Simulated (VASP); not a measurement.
# ZnO in VASP: further runs, part 3 of 3

VASP 6.6.1.

### Step 5. Single point, HSE06 (strain -3.0%)

File POSCAR:

```
ZnO
1.0
    0.0000000000      2.0697572748      2.0697572748
    2.0697572748      0.0000000000      2.0697572748
    2.0697572748      2.0697572748      0.0000000000
Zn O
1 1
Direct
    0.0000000000      0.0000000000      0.0000000000
    0.5000000000      0.5000000000      0.5000000000
```

File INCAR.step1:

```
  ALGO = Normal
  EDIFF = 1E-5
  ENCUT = 520
  GGA = PE
  GGA_COMPAT = False
  ISIF = 2
  ISMEAR = 0
  KPAR = 4
  LASPH = True
  LCHARG = False
  LREAL = False
  LWAVE = True
  NBANDS = 16
  NELM = 120
  PREC = Accurate
  SIGMA = 0.01
```

File INCAR.step2:

```
  ALGO = Normal
  EDIFF = 1E-6
  ENCUT = 520
  GGA = PE
  GGA_COMPAT = False
  HFSCREEN = 0.2079
  ISIF = 2
  ISMEAR = 0
  ISTART = 1
  KPAR = 4
  LASPH = True
  LCHARG = False
  LHFCALC = True
  LREAL = False
  LWAVE = False
  NBANDS = 16
  NELM = 120
  PREC = Accurate
  PRECFOCK = Normal
  SIGMA = 0.01
```

File KPOINTS:

```
k-points
0
Gamma
  8 8 8
```

Potentials or basis: VASP PAW PBE potentials, release 64 (Zn, O).

Launch:

```bash
$ cat potpaw_PBE.64/Zn/POTCAR potpaw_PBE.64/O/POTCAR > POTCAR
$ cp INCAR.step1 INCAR
$ mpirun -np 4 vasp_std > vasp.out
$ cp INCAR.step2 INCAR
$ mpirun -np 4 vasp_std > vasp.out
```

OUTCAR:

```text
EDIFF = 1E-6
   ENCUT = 520
   GGA = PE
   HFSCREEN = 0.2079
   ISIF = 2
   ISMEAR = 0
   ISTART = 1
   LASPH = True
   LHFCALC = True
   LREAL = False
   NELM = 120
   PREC = Accurate
   PRECFOCK = Normal

 ion  position               nearest neighbor table
   1  0.000  0.000  0.000-   2 2.07   2 2.07   2 2.07   2 2.07   2 2.07   2 2.07
   2  0.500  0.500  0.500-   1 2.07   1 2.07   1 2.07   1 2.07   1 2.07   1 2.07

  LATTYP: Found a face centered cubic cell.
 ALAT       =     4.1395145496

  Lattice vectors:

 A1 = (   0.0000000000,   2.0697572748,   2.0697572748)
 A2 = (   2.0697572748,   0.0000000000,   2.0697572748)
 A3 = (   2.0697572748,   2.0697572748,   0.0000000000)

Analysis of symmetry for initial positions (statically):
=====================================================================
 Subroutine PRICEL returns:
 Original cell was already a primitive cell.

 Routine SETGRP: Setting up the symmetry group for a
 face centered cubic supercell.

 Subroutine GETGRP returns: Found 48 space group operations
 (whereof 48 operations were pure point group operations)
 out of a pool of 48 trial point group operations.

The static configuration has the point symmetry O_h .

Analysis of symmetry for dynamics (positions and initial velocities):
=====================================================================
 Subroutine PRICEL returns:
 Original cell was already a primitive cell.

 Routine SETGRP: Setting up the symmetry group for a
 face centered cubic supercell.

 Subroutine GETGRP returns: Found 48 space group operations
 (whereof 48 operations were pure point group operations)
 out of a pool of 48 trial point group operations.

The dynamic configuration has the point symmetry O_h .

 Subroutine INISYM returns: Found 48 space group operations
 (whereof 48 operations are pure point group operations),
[... 121 lines left out ...]
   GGA     = PE    functional components
   LHFCALC =     T    Hartree Fock is set to
   PRECFOCK=normal    Normal, Fast or Accurate (Low or Medium for compatibility)
   ENCUT4O =  -1.0   cutoff for four orbital integrals eV
   NKREDX  =     1    reduce k-point grid by
   NKREDY  =     1    reduce k-point grid by
   NKREDZ  =     1    reduce k-point grid by
   AEXX    =    0.2500 exact exchange contribution
   HFSCREEN=    0.2079 screening length (either q_TF or 0.3 A-1)
   HFSCREENC=   0.2079 screening length for correlation (either q_TF or 0.3 A-1)
   ENCUTFOCK=  -1.0 apply spherical cutoff to Coloumb kernel
   IVDW    =     0    specifies the selected vdW correction
   LEPSILON=     F    determine dielectric tensor
   LRPA    =     F    only Hartree local field effects (RPA)
 non-spin polarized calculation
 Gauss-broadening in eV      SIGMA  =   0.01
  energy-cutoff  :      520.00
  volume of cell :       17.73
 maximum number of plane-waves:       531
 NGX is ok and might be reduce to    24

 number of electron      18.0000009 magnetization

 Free energy of the ion-electron system (eV)
  ---------------------------------------------------
  ext. energy  EPLUGINS =         0.00000000
  ---------------------------------------------------
  free energy    TOTEN  =       -10.95953345 eV

  energy without entropy =      -10.95953345  energy(sigma->0) =      -10.95953345

 E-fermi :   2.5724     XC(G=0): -10.4664

 val. band max:        2.4787922670   @ k =   0.5000   0.0000   0.0000
 cond. band min:       5.7052026540   @ k =   0.0000   0.0000   0.0000
 fundamental gap:      3.2264103870
 Fermi energy:         2.5723793419

 k-point     1 :       0.0000    0.0000    0.0000
  band No.  band energies     occupation
      1     -18.5560      2.00000
      2      -3.6214      2.00000
      3      -3.6214      2.00000
      4      -3.6214      2.00000
      5      -3.4636      2.00000
      6      -3.4636      2.00000
[... 433 lines left out ...]
      3      -4.6046      2.00000
      4      -4.5536      2.00000
      5      -3.1346      2.00000
      6      -3.0955      2.00000
[... 8 lines left out ...]
     15      27.7614      0.00000
     16      32.5785      0.00000

 [... further k-points ...]

------------------------ aborting loop because EDIFF is reached ----------------------------------------

  FORCE on cell =-STRESS in cart. coord.  units (eV):
  Direction    XX          YY          ZZ          XY          YZ          ZX
  --------------------------------------------------------------------------------------
  -------------------------------------------------------------------------------------
  Total        2.7283995      2.7283995      2.7283995      0.0000000      0.0000000      0.0000000
  in kB      246.5075900    246.5075900    246.5075900      0.0000000      0.0000000      0.0000000
  external PRESSURE =     246.5075900 kB  Pullay stress =       0.0000000 kB

 VOLUME and BASIS-vectors are now :
 -----------------------------------------------------------------------------
  energy-cutoff  :      520.00
  volume of cell :       17.73
      direct lattice vectors                 reciprocal lattice vectors
     0.000000000  2.069757275  2.069757275    -0.241574220  0.241574220  0.241574220
     2.069757275  0.000000000  2.069757275     0.241574220 -0.241574220  0.241574220
     2.069757275  2.069757275  0.000000000     0.241574220  0.241574220 -0.241574220

 POSITION                                       TOTAL-FORCE (eV/Angst)
 -----------------------------------------------------------------------------------
      0.00000      0.00000      0.00000         0.000000      0.000000      0.000000
      2.06976      2.06976      2.06976         0.000000      0.000000      0.000000
 -----------------------------------------------------------------------------------
    total drift:                               -0.000007     -0.000010     -0.000010

  FREE ENERGIE OF THE ION-ELECTRON SYSTEM (eV)
  ---------------------------------------------------
  free  energy   TOTEN  =       -10.9595334526 eV

  energy  without entropy=      -10.9595334526  energy(sigma->0) =      -10.95953345
```

It took 58 min on 4 MPI ranks of Oxide Virtual Turin-like, shared host; peak memory 0.22 GiB.

Results:

```yaml
Free_energy: -10.9595 eV
Pressure: 24.7 GPa
Band_gap_on_the_k_mesh: 3.23 eV (least direct gap 4.83 eV)
```

Caveat: the cell differs from its parent crystal (strain -3.0%); the cell stands under pressure; the structure was generated, so it needn't be the stable form of ZnO; the PAW data sets were made with another functional, which shifts forces and pressure a little.

### Step 6. Summary

| level | potentials or basis | cell | k mesh | cutoff (eV) | grid for exact exchange (PRECFOCK) | share of exact exchange | screening parameter | gap on the mesh (eV) | pressure (GPa) |
| --- | --- | --- | --- | --- | --- | --- | --- | --- | --- |
| HSE06 | VASP PAW PBE potentials, release 64 (Zn, O) | a = 3.018 Å, angles 60.0°, 2 atoms | 8 × 8 × 8 | 520 | Normal | 0.25 | 0.2079 1/Å | 2.67 | 2.4 |
| r2SCAN | VASP PAW PBE potentials, release 64 (Zn, O_h) | a = 3.033 Å, angles 60.0°, 2 atoms | 10 × 10 × 10 | 1480 | - | - | - | 1.48 | -1.7 |
| r2SCAN | VASP PAW PBE potentials, release 64 (Zn, O_h) | a = 3.018, b = 2.988, c = 2.988 Å, angles 60.7, 59.7, 59.7°, 2 atoms | 10 × 10 × 10 | 1480 | - | - | - | 1.59 | 5.6 |
| HSE06 | VASP PAW PBE potentials, release 64 (Zn, O) | a = 2.927 Å, angles 60.0°, 2 atoms | 8 × 8 × 8 | 520 | Normal | 0.25 | 0.2079 1/Å | 3.23 | 24.7 |

Alike in all rows: task single point; no spin polarisation; smearing gaussian 0.01 eV.

Caveats: the structure was generated, so it needn't be the stable form of ZnO; the PAW data sets were made with another functional, which shifts forces and pressure a little; the cell stands under pressure (at least some runs).

Absolute energies hang on the potentials; compare differences alone.
